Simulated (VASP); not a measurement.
# B16CN16O in VASP: further runs

The runs below take B16CN16O through single point, with LDA.

Everything below comes from runs of VASP 6.6.1. Logs are shortened: lines on timing, memory, paths and dates and some standing lists are left out, and cuts for length are marked.

## (1) The cell of the first run

The cell holds a slab with vacuum, 34 atoms: a = 10.040 Å, b = 10.040 Å, c = 12.000 Å, α = 90.00°, β = 90.00°, γ = 120.00°.

## (2) Single point, LDA

The input, INCAR:

```
PREC = Accurate
ENCUT = 520
EDIFF = 1E-6
ISMEAR = -1
SIGMA = 0.05
LREAL = Auto
LASPH = T
NELM = 120
ALGO = Normal
ISIF = 2
LWAVE = F
LCHARG = F
GGA = CA
NBANDS = 92
GGA_COMPAT = F
NELMDL = -8
```

The input, KPOINTS:

```
regular mesh
0
Gamma
  1 1 1
```

The input, POSCAR:

```
B16CN16O
1.0
   10.0400000000      0.0000000000      0.0000000000
   -5.0200000000      8.6948950000      0.0000000000
    0.0000000000      0.0000000000     12.0000000000
B N C O
16 16 1 1
Direct
   -0.0049666334      0.0004661356      0.0790414167
   -0.0049446588      0.2504505230      0.0790190833
   -0.0049672499      0.5004513568      0.0790047500
   -0.0049935743      0.7504566760      0.0790070833
    0.2449491193      0.0004358880      0.0785476667
    0.2450396826      0.2504658193      0.0787178333
    0.2450486398      0.5004395108      0.0788251667
    0.2450085976      0.7504251633      0.0787032500
    0.4950302545      0.0003587162      0.0782576667
    0.4949397151      0.2504915816      0.0786129167
    0.4949814817      0.5004398558      0.0788050833
    0.4950388822      0.7504096369      0.0787667500
    0.7450600735      0.0004410634      0.0789766667
    0.7450645207      0.2504425873      0.0788643333
    0.7450194630      0.5004879300      0.0790963333
    0.7450309866      0.7504709373      0.0790805833
    0.1617040624      0.0837842205      0.0788735000
    0.1617007366      0.3337849393      0.0788925000
    0.1616862614      0.5837812878      0.0788708333
    0.1616835178      0.8337817765      0.0788015833
    0.4116928726      0.0837220001      0.0780743333
    0.4116850191      0.3337859744      0.0781717500
    0.4116974396      0.5837912936      0.0786470833
    0.4116965683      0.8337684354      0.0785089167
    0.6616702257      0.0837868657      0.0787445833
    0.6616647776      0.3337566469      0.0789895000
    0.6616936586      0.5837809427      0.0790689167
    0.6617037330      0.8337921274      0.0789310000
    0.9116972301      0.0837892810      0.0790371667
    0.9116873190      0.3337794188      0.0790094167
    0.9116744036      0.5837774924      0.0790879167
    0.9116940931      0.8337879871      0.0790621667
    0.5124180261      0.2627237017      0.3140850000
    0.5585918034      0.1864184674      0.3421495833
```

Potentials or basis: VASP PAW LDA potentials, release 64 (B, N, C, O).

Started as:

```console
> cat potpaw_LDA.64/B/POTCAR potpaw_LDA.64/N/POTCAR potpaw_LDA.64/C/POTCAR potpaw_LDA.64/O/POTCAR > POTCAR
> mpirun -np 1 vasp_gam > vasp.out
```

OUTCAR:

```text
PREC = Accurate
   ENCUT = 520
   EDIFF = 1E-6
   ISMEAR = -1
   LREAL = Auto
   LASPH = T
   NELM = 120
   ISIF = 2
   GGA = CA
   NELMDL = -8

 ion  position               nearest neighbor table
   1  0.995  0.000  0.079-  29 1.45  17 1.45  32 1.45
   2  0.995  0.250  0.079-  18 1.45  29 1.45  30 1.45
   3  0.995  0.500  0.079-  19 1.45  30 1.45  31 1.45
   4  0.995  0.750  0.079-  32 1.45  20 1.45  31 1.45
   5  0.245  0.000  0.079-  17 1.45  20 1.45  21 1.45
   6  0.245  0.250  0.079-  22 1.45  18 1.45  17 1.45
[... 24 lines left out ...]
  31  0.912  0.584  0.079-  15 1.45   4 1.45   3 1.45
  32  0.912  0.834  0.079-   4 1.45  16 1.45   1 1.45
  33  0.512  0.263  0.314-  34 1.13
  34  0.559  0.186  0.342-  33 1.13

  LATTYP: Found a hexagonal cell.
 ALAT       =    10.0400000000
 C/A-ratio  =     1.1952191235

  Lattice vectors:

 A1 = (  10.0400000000,   0.0000000000,   0.0000000000)
 A2 = (  -5.0200000000,   8.6948950000,   0.0000000000)
 A3 = (   0.0000000000,   0.0000000000,  12.0000000000)

Analysis of symmetry for initial positions (statically):
=====================================================================
 Subroutine PRICEL returns:
 Original cell was already a primitive cell.

 Routine SETGRP: Setting up the symmetry group for a
 hexagonal supercell.

 Subroutine GETGRP returns: Found  1 space group operations
 (whereof  1 operations were pure point group operations)
 out of a pool of 24 trial point group operations.

The static configuration has the point symmetry C_1 .

Analysis of symmetry for dynamics (positions and initial velocities):
=====================================================================
 Subroutine PRICEL returns:
 Original cell was already a primitive cell.

 Routine SETGRP: Setting up the symmetry group for a
 hexagonal supercell.

 Subroutine GETGRP returns: Found  1 space group operations
 (whereof  1 operations were pure point group operations)
 out of a pool of 24 trial point group operations.

The dynamic configuration has the point symmetry C_1 .

 Subroutine INISYM returns: Found  1 space group operations
 (whereof  1 operations are pure point group operations),
 and found     1 'primitive' translations

----------------------------------------------------------------------------------------

                                     Primitive cell

  volume of cell :    1047.5609

  direct lattice vectors                    reciprocal lattice vectors
    10.040000000  0.000000000  0.000000000     0.099601594  0.057505007  0.000000000
    -5.020000000  8.694895000  0.000000000     0.000000000  0.115010014  0.000000000
     0.000000000  0.000000000 12.000000000     0.000000000  0.000000000  0.083333333

  length of vectors
    10.040000000 10.039999953 12.000000000     0.115010014  0.115010014  0.083333333

  position of ions in fractional coordinates (direct lattice)
     0.995033367  0.000466136  0.079041417
     0.995055341  0.250450523  0.079019083
     0.995032750  0.500451357  0.079004750
     0.995006426  0.750456676  0.079007083
     0.244949119  0.000435888  0.078547667
     0.245039683  0.250465819  0.078717833
[... 26 lines left out ...]
     0.512418026  0.262723702  0.314085000
     0.558591803  0.186418467  0.342149583

  ion indices of the primitive-cell ions
   primitive index   ion index
                 1           1
                 2           2
                 3           3
                 4           4
                 5           5
                 6           6
[... 26 lines left out ...]
                33          33
                34          34

----------------------------------------------------------------------------------------

 KPOINTS: regular mesh

Automatic generation of k-mesh.
 Grid dimensions read from file:
 generate k-points for:    1    1    1

 Generating k-lattice:

  Cartesian coordinates                     Fractional coordinates (reciprocal lattice)
     0.099601594  0.057505007  0.000000000     1.000000000  0.000000000  0.000000000
     0.000000000  0.115010014  0.000000000     0.000000000  1.000000000  0.000000000
     0.000000000  0.000000000  0.083333333     0.000000000  0.000000000  1.000000000

  Length of vectors
     0.115010014  0.115010014  0.083333333

  Shift w.r.t. Gamma in fractional coordinates (k-lattice)
     0.000000000  0.000000000  0.000000000

 Subroutine IBZKPT returns following result:
 ===========================================

 Found      1 irreducible k-points:

 Following reciprocal coordinates:
            Coordinates               Weight
  0.000000  0.000000  0.000000      1.000000
   k-points           NKPTS =      1   k-points in BZ     NKDIM =      1   number of bands    NBANDS=     92
   number of dos      NEDOS =    301   number of ions     NIONS =     34
   total plane-waves  NPLWV = 576000
   dimension x,y,z NGX =    80 NGY =   80 NGZ =   90
   dimension x,y,z NGXF=   160 NGYF=  160 NGZF=  180
   ions per type =              16  16   1   1
   NGX,Y,Z   is equivalent  to a cutoff of  13.25, 13.25, 12.47 a.u.
   NGXF,Y,Z  is equivalent  to a cutoff of  26.49, 26.49, 24.94 a.u.
 SYSTEM =  unknown system
   PREC   = accura    normal or accurate (medium, high low for compatibility)
   ISTART =      0    job   : 0-new  1-cont  2-samecut
   ICHARG =      2    charge: 1-file 2-atom 10-const
   ISPIN  =      1    spin polarized calculation?
   LNONCOLLINEAR =      F non collinear calculations
   LSORBIT =      F    spin-orbit coupling
   LASPH  =      T    aspherical Exc in radial PAW
   ENCUT  =  520.0 eV  38.22 Ry    6.18 a.u.  18.67 18.67 22.31*2*pi/ulx,y,z
   NELM   =    120;   NELMIN=  2; NELMDL= -8     # of ELM steps
   EDIFF  = 0.1E-05   stopping-criterion for ELM
   LREAL  =      T    real-space projection
   EDIFFG = 0.1E-04   stopping-criterion for IOM
   NSW    =      0    number of steps for IOM
   IBRION =     -1    ionic relax: 0-MD 1-quasi-New 2-CG
   NFREE  =      0    steps in history (QN), initial steepest desc. (CG)
   ISIF   =      2    stress and relaxation
   ISYM   =      2    0-nonsym 1-usesym 2-fastsym
   POTIM  = 0.5000    time-step for ionic-motion
   TEBEG  =    0.0;   TEEND  =   0.0 temperature during run
   PSTRESS=    0.0 pullay stress
   NELECT =     138.0000    total number of electrons
   NUPDOWN=      -1.0000    fix difference up-down
   EMIN   =  10.00;   EMAX   =-10.00  energy-range for DOS
   EFERMI =   0.00;   METHOD = LEGACY
   ISMEAR =    -1;   SIGMA  =   0.05  broadening in eV -4-tet -1-fermi 0-gaus
   EFERMI_NEDOS =   21; number of points for ismear=-14 and -15
   IALGO  =     38    algorithm
   IMIX   =      4    mixing-type and parameters
     AMIX     =   0.40;   BMIX     =  1.00
     AMIX_MAG =   1.60;   BMIX_MAG =  1.00
  volume/ion in A,a.u.               =      30.81       207.92
  Fermi-wavevector in a.u.,A,eV,Ry     =   0.832993  1.574129  9.440778  0.693878
  Thomas-Fermi vector in A             =   1.946142
   LORBIT       =      0    0 simple, 1 ext, 2 COOP (PROOUT), +10 PAW based schemes
   GGA     = CA    functional components
   LHFCALC =     F    Hartree Fock is set to
   AEXX    =    0.0000 exact exchange contribution
   IVDW    =     0    specifies the selected vdW correction
   LEPSILON=     F    determine dielectric tensor
   LRPA    =     F    only Hartree local field effects (RPA)
 non-spin polarized calculation
  energy-cutoff  :      520.00
  volume of cell :     1047.56
 maximum number of plane-waves:     14138
 NGX is ok and might be reduce to    80
   NGX = 37   NGY = 37   NGZ = 45

 number of electron     138.0000015 magnetization

 Free energy of the ion-electron system (eV)
  ---------------------------------------------------
  ext. energy  EPLUGINS =         0.00000000
  ---------------------------------------------------
  free energy    TOTEN  =      -323.06797180 eV

  energy without entropy =     -323.06797180  energy(sigma->0) =     -323.06797180

 E-fermi :  -3.3569     XC(G=0):  -3.8890

 val. band max:       -4.5951142743   @ k =   0.0000   0.0000   0.0000
 cond. band min:       0.0663826033   @ k =   0.0000   0.0000   0.0000
 fundamental gap:      4.6614968775
 Fermi energy:        -3.3569046092

 k-point     1 :       0.0000    0.0000    0.0000
  band No.  band energies     occupation
      1     -26.9569      2.00000
      2     -21.1040      2.00000
      3     -19.9683      2.00000
      4     -19.9609      2.00000
      5     -19.9571      2.00000
      6     -19.9519      2.00000
[... 73 lines left out ...]
     80       1.9254      0.00000
     81       2.0197      0.00000
 [bands above 81 left out]

------------------------ aborting loop because EDIFF is reached ----------------------------------------

  FORCE on cell =-STRESS in cart. coord.  units (eV):
  Direction    XX          YY          ZZ          XY          YZ          ZX
  --------------------------------------------------------------------------------------
  -------------------------------------------------------------------------------------
  Total      -15.8702985    -16.2554599     -0.0504155     -0.5761587     -0.2911940      0.4291545
  in kB      -24.2726043    -24.8616840     -0.0771073     -0.8811978     -0.4453625      0.6563643
  external PRESSURE =     -16.4037985 kB  Pullay stress =       0.0000000 kB

 VOLUME and BASIS-vectors are now :
 -----------------------------------------------------------------------------
  energy-cutoff  :      520.00
  volume of cell :     1047.56
      direct lattice vectors                 reciprocal lattice vectors
    10.040000000  0.000000000  0.000000000     0.099601594  0.057505007  0.000000000
    -5.020000000  8.694895000  0.000000000     0.000000000  0.115010014  0.000000000
     0.000000000  0.000000000 12.000000000     0.000000000  0.000000000  0.083333333

 POSITION                                       TOTAL-FORCE (eV/Angst)
 -----------------------------------------------------------------------------------
      9.98779      0.00405      0.94850         0.001446     -0.006847      0.000677
      8.73309      2.17764      0.94823         0.008191      0.004864      0.000410
      7.47786      4.35137      0.94806         0.002476      0.004405      0.000545
      6.22257      6.52514      0.94808         0.001896     -0.000798      0.001103
      2.45710      0.00379      0.94257         0.010069     -0.008169     -0.001432
      1.20286      2.17777      0.94461         0.033369      0.028004     -0.003426
[... 26 lines left out ...]
      3.82580      2.28436      3.76902        -0.801712      0.649354     -0.321535
      4.67244      1.62089      4.10579         0.852149     -0.674509      0.375204
 -----------------------------------------------------------------------------------
    total drift:                                0.004052     -0.026409     -0.000278

  FREE ENERGIE OF THE ION-ELECTRON SYSTEM (eV)
  ---------------------------------------------------
  free  energy   TOTEN  =      -323.0679717985 eV

  energy  without entropy=     -323.0679717984  energy(sigma->0) =     -323.06797180
```

Wall time 6 min (1 thread of Intel Xeon 8481C, shared host); peak memory 0.75 GiB.

Results:

```
Free energy            : -323.0680 eV
Largest force          : 1.150 eV/Å
Band gap on the k mesh : 4.66 eV
```

Forces in eV/Å, atoms in the order of the input:
```
B    0.001 -0.007  0.001
B    0.008  0.005  0.000
B    0.002  0.004  0.001
B    0.002 -0.001  0.001
B    0.010 -0.008 -0.001
B    0.033  0.028 -0.003
B    0.003 -0.001 -0.002
B    0.005  0.003  0.001
B   -0.005  0.000  0.033
B   -0.050  0.016 -0.049
B    0.015 -0.039  0.005
B   -0.005 -0.003 -0.005
B    0.000 -0.008  0.000
B    0.008 -0.009  0.001
B   -0.013  0.018  0.005
B    0.002 -0.011  0.001
N   -0.006 -0.004  0.005
N   -0.013 -0.003  0.000
N   -0.003 -0.001  0.000
N   -0.004  0.001 -0.004
N   -0.014  0.021  0.026
N   -0.033  0.003 -0.072
N   -0.006  0.005  0.014
N   -0.002 -0.002 -0.004
N    0.003  0.012  0.004
N    0.017  0.002 -0.016
N    0.001 -0.001  0.005
N   -0.001  0.006  0.000
N   -0.002  0.001  0.000
N   -0.007 -0.002  0.001
N    0.001 -0.003  0.001
N    0.001  0.005  0.000
C   -0.802  0.649 -0.322
O    0.852 -0.675  0.375
```

Levels at points of the mesh, in eV from the valence-band top:
```
           k point  band 67  band 68  band 69  band 70  band 71  band 72
(0.00, 0.00, 0.00)    -0.02    -0.01     0.00     4.66     4.75     5.54
```

Caveat: the k points lie up to 0.72 Å⁻¹ apart; there is no dipole correction, which matters where the two faces differ.

(Continued in part 2 of 3.)
